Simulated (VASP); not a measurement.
# CuO (P-6m2) in VASP: notebook

CuO is run at these levels: PBEsol+U; tasks: single point.

Everything below comes from runs of VASP 6.6.1. Logs are shortened: lines on timing, memory, paths and dates and some standing lists are left out, and cuts for length are marked.

**1. The cell of the first run**

The structure is hexagonal, space group P-6m2 (No. 187). Conventional cell: a = 2.836 Å, b = 2.836 Å, c = 2.768 Å, α = 90.00°, β = 90.00°, γ = 120.00°. Cu (site symmetry -6m2) has 6 O at 2.14 Å and 8 Cu at 2.77 to 2.84 Å within 2.9 Å. Within 2.9 Å of O (site symmetry -6m2) lie 6 Cu at 2.14 Å and 8 O at 2.77 to 2.84 Å.

**2. Single point, PBEsol+U, collinear spin**

INCAR reads:

```
ALGO = Normal
EDIFF = 1E-6
ENCUT = 600
GGA = PS
GGA_COMPAT = F
ISIF = 2
ISMEAR = 0
ISPIN = 2
LASPH = T
LCHARG = F
LDAU = T
LDAUJ = 0 0
LDAUL = 2 -1
LDAUPRINT = 1
LDAUTYPE = 2
LDAUU = 3 0
LMAXMIX = 4
LORBIT = 11
LREAL = F
LWAVE = F
MAGMOM = 0.25 0
NBANDS = 20
NELM = 200
NUPDOWN = 0.25
PREC = Accurate
SIGMA = 0.05
```

KPOINTS reads:

```
k-points
0
Gamma
  8 8 7
```

POSCAR reads:

```
CuO
1.0
    2.8363251100      0.0000000000      0.0000000000
   -1.4181625500      2.4563296000      0.0000000000
    0.0000000000      0.0000000000      2.7681127800
Cu O
1 1
Direct
    0.0000000000      0.0000000000      0.0000000000
    0.6666666667      0.3333333333      0.5000000000
```

Potentials or basis: VASP PAW PBE potentials, release 64 (Cu, O).

Launch:

```bash
> cat potpaw_PBE.64/Cu/POTCAR potpaw_PBE.64/O/POTCAR > POTCAR
> mpirun -np 1 vasp_std > vasp.out
```

OUTCAR:

```text
EDIFF = 1E-6
   ENCUT = 600
   GGA = PS
   ISIF = 2
   ISMEAR = 0
   ISPIN = 2
   LASPH = T
   LORBIT = 11
   LREAL = F
   NELM = 200
   NUPDOWN = 0.25
   PREC = Accurate

 ion  position               nearest neighbor table
   1  0.000  0.000  0.000-   2 2.14   2 2.14   2 2.14   2 2.14   2 2.14   2 2.14
   2  0.667  0.333  0.500-   1 2.14   1 2.14   1 2.14   1 2.14   1 2.14   1 2.14

  LATTYP: Found a hexagonal cell.
 ALAT       =     2.8363251100
 C/A-ratio  =     0.9759504544

  Lattice vectors:

 A1 = (   2.8363251100,   0.0000000000,   0.0000000000)
 A2 = (  -1.4181625500,   2.4563296000,   0.0000000000)
 A3 = (   0.0000000000,   0.0000000000,   2.7681127800)

Analysis of symmetry for initial positions (statically):
=====================================================================
 Subroutine PRICEL returns:
 Original cell was already a primitive cell.

 Routine SETGRP: Setting up the symmetry group for a
 hexagonal supercell.

 Subroutine GETGRP returns: Found 12 space group operations
 (whereof 12 operations were pure point group operations)
 out of a pool of 24 trial point group operations.

The static configuration has the point symmetry D_3h.

Analysis of symmetry for dynamics (positions and initial velocities):
=====================================================================
 Subroutine PRICEL returns:
 Original cell was already a primitive cell.

 Routine SETGRP: Setting up the symmetry group for a
 hexagonal supercell.

 Subroutine GETGRP returns: Found 12 space group operations
 (whereof 12 operations were pure point group operations)
 out of a pool of 24 trial point group operations.

The dynamic configuration has the point symmetry D_3h.

Analysis of structural, dynamic, and magnetic symmetry:
=====================================================================
 Subroutine PRICEL returns:
 Original cell was already a primitive cell.

 Routine SETGRP: Setting up the symmetry group for a
 hexagonal supercell.

 Subroutine GETGRP returns: Found 12 space group operations
 (whereof 12 operations were pure point group operations)
 out of a pool of 24 trial point group operations.

The overall configuration has the point symmetry D_3h.

 Subroutine INISYM returns: Found 12 space group operations
 (whereof 12 operations are pure point group operations),
 and found     1 'primitive' translations

----------------------------------------------------------------------------------------

                                     Primitive cell

  volume of cell :      19.2853

  direct lattice vectors                    reciprocal lattice vectors
     2.836325110  0.000000000  0.000000000     0.352568892  0.203555744  0.000000000
    -1.418162550  2.456329600  0.000000000     0.000000000  0.407111489  0.000000000
     0.000000000  0.000000000  2.768112780     0.000000000  0.000000000  0.361256957

  length of vectors
     2.836325110  2.836325109  2.768112780     0.407111488  0.407111489  0.361256957

  position of ions in fractional coordinates (direct lattice)
     0.000000000  0.000000000  0.000000000
     0.666666667  0.333333333  0.500000000

  ion indices of the primitive-cell ions
   primitive index   ion index
                 1           1
                 2           2

----------------------------------------------------------------------------------------

[... 61 lines left out ...]
   ISTART =      0    job   : 0-new  1-cont  2-samecut
   ICHARG =      2    charge: 1-file 2-atom 10-const
   ISPIN  =      2    spin polarized calculation?
   LNONCOLLINEAR =      F non collinear calculations
   LSORBIT =      F    spin-orbit coupling
   LASPH  =      T    aspherical Exc in radial PAW
   ENCUT  =  600.0 eV  44.10 Ry    6.64 a.u.   5.66  5.66  5.53*2*pi/ulx,y,z
   NELM   =    200;   NELMIN=  2; NELMDL= -5     # of ELM steps
   EDIFF  = 0.1E-05   stopping-criterion for ELM
   LREAL  =      F    real-space projection
   EDIFFG = 0.1E-04   stopping-criterion for IOM
   NSW    =      0    number of steps for IOM
   IBRION =     -1    ionic relax: 0-MD 1-quasi-New 2-CG
   NFREE  =      0    steps in history (QN), initial steepest desc. (CG)
   ISIF   =      2    stress and relaxation
   ISYM   =      2    0-nonsym 1-usesym 2-fastsym
   POTIM  = 0.5000    time-step for ionic-motion
   TEBEG  =    0.0;   TEEND  =   0.0 temperature during run
   PSTRESS=    0.0 pullay stress
   NELECT =      17.0000    total number of electrons
   NUPDOWN=       0.2500    fix difference up-down
   EMIN   =  10.00;   EMAX   =-10.00  energy-range for DOS
   EFERMI =   0.00;   METHOD = LEGACY
   ISMEAR =     0;   SIGMA  =   0.05  broadening in eV -4-tet -1-fermi 0-gaus
   EFERMI_NEDOS =   21; number of points for ismear=-14 and -15
   IALGO  =     38    algorithm
   IMIX   =      4    mixing-type and parameters
     AMIX     =   0.40;   BMIX     =  1.00
     AMIX_MAG =   1.60;   BMIX_MAG =  1.00
  volume/ion in A,a.u.               =       9.64        65.07
  Fermi-wavevector in a.u.,A,eV,Ry     =   1.569696  2.966296 33.524031  2.463947
  Thomas-Fermi vector in A             =   2.671540
   LORBIT       =     11    0 simple, 1 ext, 2 COOP (PROOUT), +10 PAW based schemes
 LDA+U is selected, type is set to LDAUTYPE =  2
   angular momentum for each species LDAUL =     2   -1
   U (eV)           for each species LDAUU =   3.0  0.0
   J (eV)           for each species LDAUJ =   0.0  0.0
   GGA     = PS    functional components
   LHFCALC =     F    Hartree Fock is set to
   AEXX    =    0.0000 exact exchange contribution
   IVDW    =     0    specifies the selected vdW correction
   LEPSILON=     F    determine dielectric tensor
   LRPA    =     F    only Hartree local field effects (RPA)
 spin polarized calculation
 Gauss-broadening in eV      SIGMA  =   0.05
  energy-cutoff  :      600.00
  volume of cell :       19.29
 maximum number of plane-waves:       656
 NGX is ok and might be reduce to    24

atom =   1  type =  1  l = 2

 onsite density matrix

spin component  1

  0.9611 -0.0000 -0.0000  0.0000 -0.0000
 -0.0000  0.9017  0.0000  0.0000  0.0000
 -0.0000  0.0000  0.9637 -0.0000  0.0000
  0.0000  0.0000 -0.0000  0.9017  0.0000
 -0.0000  0.0000  0.0000  0.0000  0.9611

spin component  2

  0.9514 -0.0000 -0.0000 -0.0000 -0.0000
 -0.0000  0.8478  0.0000  0.0000 -0.0000
 -0.0000  0.0000  0.9636 -0.0000  0.0000
 -0.0000  0.0000 -0.0000  0.8478  0.0000
 -0.0000 -0.0000  0.0000  0.0000  0.9514

 occupancies and eigenvectors

  o =  0.8478  v =  0.0000  0.0000  0.0000  0.0000  0.0000 -0.0000  0.6081  0.0000 -0.7938  0.0000      0.0000  0.0000  0.0000  0.0000  0.0000  0.0000  0.0000  0.0000  0.0000  0.0000
  o =  0.8478  v =  0.0000  0.0000  0.0000  0.0000  0.0000 -0.0000 -0.7938 -0.0000 -0.6081 -0.0000      0.0000  0.0000  0.0000  0.0000  0.0000  0.0000  0.0000  0.0000  0.0000  0.0000
  o =  0.9017  v =  0.0000  0.6081  0.0000 -0.7938 -0.0000  0.0000  0.0000  0.0000  0.0000  0.0000      0.0000  0.0000  0.0000  0.0000  0.0000  0.0000  0.0000  0.0000  0.0000  0.0000
  o =  0.9017  v = -0.0000  0.7938  0.0000  0.6081 -0.0000  0.0000  0.0000  0.0000  0.0000  0.0000      0.0000  0.0000  0.0000  0.0000  0.0000  0.0000  0.0000  0.0000  0.0000  0.0000
  o =  0.9514  v =  0.0000  0.0000  0.0000  0.0000  0.0000  0.9951  0.0000  0.0000  0.0000 -0.0985      0.0000  0.0000  0.0000  0.0000  0.0000  0.0000  0.0000  0.0000  0.0000  0.0000
  o =  0.9514  v =  0.0000  0.0000  0.0000  0.0000  0.0000 -0.0985  0.0000  0.0000  0.0000 -0.9951      0.0000  0.0000  0.0000  0.0000  0.0000  0.0000  0.0000  0.0000  0.0000  0.0000
  o =  0.9611  v =  0.9589 -0.0000  0.0000  0.0000 -0.2837  0.0000  0.0000  0.0000  0.0000  0.0000      0.0000  0.0000  0.0000  0.0000  0.0000  0.0000  0.0000  0.0000  0.0000  0.0000
  o =  0.9611  v = -0.2837 -0.0000 -0.0000  0.0000 -0.9589  0.0000  0.0000  0.0000  0.0000  0.0000      0.0000  0.0000  0.0000  0.0000  0.0000  0.0000  0.0000  0.0000  0.0000  0.0000
  o =  0.9636  v =  0.0000  0.0000  0.0000  0.0000  0.0000 -0.0000 -0.0000  1.0000 -0.0000  0.0000      0.0000  0.0000  0.0000  0.0000  0.0000  0.0000  0.0000  0.0000  0.0000  0.0000
  o =  0.9637  v = -0.0000 -0.0000  1.0000 -0.0000  0.0000  0.0000  0.0000  0.0000  0.0000  0.0000      0.0000  0.0000  0.0000  0.0000  0.0000  0.0000  0.0000  0.0000  0.0000  0.0000

 number of electron      17.0000005 magnetization       0.2500000

 Free energy of the ion-electron system (eV)
  ---------------------------------------------------
  ext. energy  EPLUGINS =         0.00000000
  ---------------------------------------------------
  free energy    TOTEN  =        -8.98277333 eV

  energy without entropy =       -8.97876866  energy(sigma->0) =       -8.98077100

 E-fermi :   5.2580     XC(G=0): -12.5743

 val. band max:        5.2415794952   @ k =   0.0000   0.0000   0.4286
 cond. band min:       5.1547546535   @ k =   0.3750  -0.0000   0.0000
 fundamental gap:     -0.0868248417
 Fermi energy:         5.0887817788

 spin component 1

 k-point     1 :       0.0000    0.0000    0.0000
  band No.  band energies     occupation
      1     -13.7973      1.00000
      2       1.3593      1.00000
      3       1.3593      1.00000
      4       1.5460      1.00000
      5       2.7282      1.00000
      6       3.0684      1.00000
[... 1097 lines left out ...]
     19      39.1264      0.00000
     20      40.9425      0.00000

 [... further k-points ...]
[... 5 lines left out ...]
  --------------------------------------------------------------------------------------
  -------------------------------------------------------------------------------------
  Total       -0.8505986     -0.8505986     -2.3520742     -0.0000000     -0.0000000      0.0000000
  in kB      -70.6657264    -70.6657265   -195.4047756     -0.0000001     -0.0000000      0.0000000
  external PRESSURE =    -112.2454095 kB  Pullay stress =       0.0000000 kB

 VOLUME and BASIS-vectors are now :
 -----------------------------------------------------------------------------
  energy-cutoff  :      600.00
  volume of cell :       19.29
      direct lattice vectors                 reciprocal lattice vectors
     2.836325110  0.000000000  0.000000000     0.352568892  0.203555744  0.000000000
    -1.418162550  2.456329600  0.000000000     0.000000000  0.407111489  0.000000000
     0.000000000  0.000000000  2.768112780     0.000000000  0.000000000  0.361256957

 POSITION                                       TOTAL-FORCE (eV/Angst)
 -----------------------------------------------------------------------------------
      0.00000      0.00000      0.00000        -0.000000      0.000000      0.000000
      1.41816      0.81878      1.38406         0.000000      0.000000      0.000000
 -----------------------------------------------------------------------------------
    total drift:                               -0.000000      0.000000      0.000000

  FREE ENERGIE OF THE ION-ELECTRON SYSTEM (eV)
  ---------------------------------------------------
  free  energy   TOTEN  =        -8.9827733337 eV

  energy  without entropy=       -8.9787686572  energy(sigma->0) =       -8.98077100

 total charge

# of ion       s       p       d       tot
------------------------------------------
    1        0.299   0.320   9.231   9.850
    2        1.577   3.281   0.000   4.858
--------------------------------------------------
tot          1.876   3.601   9.231  14.708

 magnetization (x)

# of ion       s       p       d       tot
------------------------------------------
    1       -0.003  -0.001   0.129   0.124
    2        0.001   0.115   0.000   0.116
--------------------------------------------------
tot         -0.002   0.114   0.129   0.241
```

Wall time 22 s (1 thread of Intel Xeon 8481C, shared host); peak memory 0.17 GiB.

Results:

```
Free energy                                           : -8.9828 eV
Pressure                                              : -11.2 GPa
Net moment                                            : 0.25 μB per cell
Site moments                                          : Cu +0.12; O +0.12 μB
Valence electrons inside the program's atomic spheres : Cu 9.85; O 4.86
```

Eigenvalues of the final occupation matrices:
| site | spin | trace | eigenvalues |
| --- | --- | --- | --- |
| site 1 d | 1 | 4.69 | 0.90 0.90 0.96 0.96 0.96 |
| site 1 d | 2 | 4.56 | 0.85 0.85 0.95 0.95 0.96 |

Caveat: the stress differs along the axes, from -20 to -7 GPa; the PAW data sets were made with another functional, which shifts forces and pressure a little; the total moment is fixed, so each spin has its own Fermi level and the state may be an excited one.

**3. Single point, PBEsol+U, collinear spin, ferromagnetic start**

INCAR reads:

```
SYSTEM = CuO
PREC     = Accurate       ! precision mode
ENCUT    = 600            ! plane-wave cutoff, eV
EDIFF    = 1E-6           ! SCF threshold, eV
ISMEAR   = 0              ! smearing method
SIGMA    = 0.05           ! smearing width, eV
LREAL    = .False.        ! projectors in reciprocal space
LASPH    = .True.         ! aspherical terms in the spheres
NELM     = 200            ! most SCF steps
ALGO     = Normal         ! electronic algorithm
ISIF     = 2              ! what is computed and relaxed
LWAVE    = .False.        ! write WAVECAR
LCHARG   = .True.         ! write CHGCAR
ISPIN    = 2              ! spin polarisation
MAGMOM   = 0.52 0.58      ! initial moments
LORBIT   = 11             ! projections on sites
LMAXMIX  = 4              ! l up to which the mixer works
LDAU     = .True.         ! DFT+U
LDAUTYPE = 2            
LDAUL    = 2 -1           ! shell
LDAUU    = 3 0            ! U, eV
LDAUJ    = 0 0          
LDAUPRINT= 1            
GGA      = PS             ! functional
LELF     = .True.         ! ELF
LVHAR    = .True.       
NBANDS   = 20             ! bands
GGA_COMPAT= .False.
```

KPOINTS reads:

```
Automatic mesh
0
Gamma
  8 8 7
  0 0 0
```

POSCAR is that of step 2.

Potentials or basis: VASP PAW PBE potentials, release 64 (Cu, O).

Launch:

```bash
> cat potpaw_PBE.64/Cu/POTCAR potpaw_PBE.64/O/POTCAR > POTCAR
> mpirun -np 1 vasp_std > vasp.out
```

It took 39 s on 1 thread of Intel Xeon 8481C, shared host; peak memory 0.17 GiB.

It converged, with:

* Free energy: -9.0343 eV
* Pressure: -9.5 GPa
* Band gap on the k mesh: zero (filled and empty bands overlap)
* Net moment: 1.00 μB per cell
* Site moments: Cu +0.49; O +0.47 μB
* Valence electrons inside the program's atomic spheres: Cu 9.84; O 4.87

Stress tensor (GPa, compression positive):
```
 -5.88   0.00   0.00
  0.00  -5.88   0.00
  0.00   0.00 -16.66
```

Levels at points of the mesh, in eV from the Fermi level:
Spin up:
| k point | band 7 | band 8 | band 9 | band 10 | band 11 | band 12 |
| --- | --- | --- | --- | --- | --- | --- |
| (0.00, 0.00, 0.00) | -2.73 | -0.59 | -0.59 | 1.26 | 15.00 | 16.84 |
| (0.50, 0.00, 0.00) | -1.98 | -1.90 | -0.29 | 6.17 | 8.85 | 15.18 |
Spin down:
| k point | band 4 | band 5 | band 6 | band 7 | band 8 | band 9 | band 10 | band 11 | band 12 | band 13 |
| --- | --- | --- | --- | --- | --- | --- | --- | --- | --- | --- |
| (0.00, 0.00, 0.00) | -3.55 | -1.96 | -1.34 | -1.34 | 0.24 | 0.24 | 1.51 | 15.06 | 16.92 | 16.92 |
| (0.50, 0.00, 0.00) | -3.28 | -2.43 | -1.48 | -1.46 | -1.27 | 0.89 | 6.29 | 9.36 | 15.28 | 17.60 |

Eigenvalues of the final occupation matrices:
| site | spin | trace | eigenvalues |
| --- | --- | --- | --- |
| site 1 d | 1 | 4.87 | 0.96 0.97 0.97 0.99 0.99 |
| site 1 d | 2 | 4.37 | 0.77 0.77 0.93 0.93 0.96 |

Caveat: the stress differs along the axes, from -17 to -6 GPa; the PAW data sets were made with another functional, which shifts forces and pressure a little; a cell with one magnetic atom can't hold antiferromagnetic order, which such compounds often take.

The gap in the log of VASP goes by the Fermi energy; the results here count the filled bands.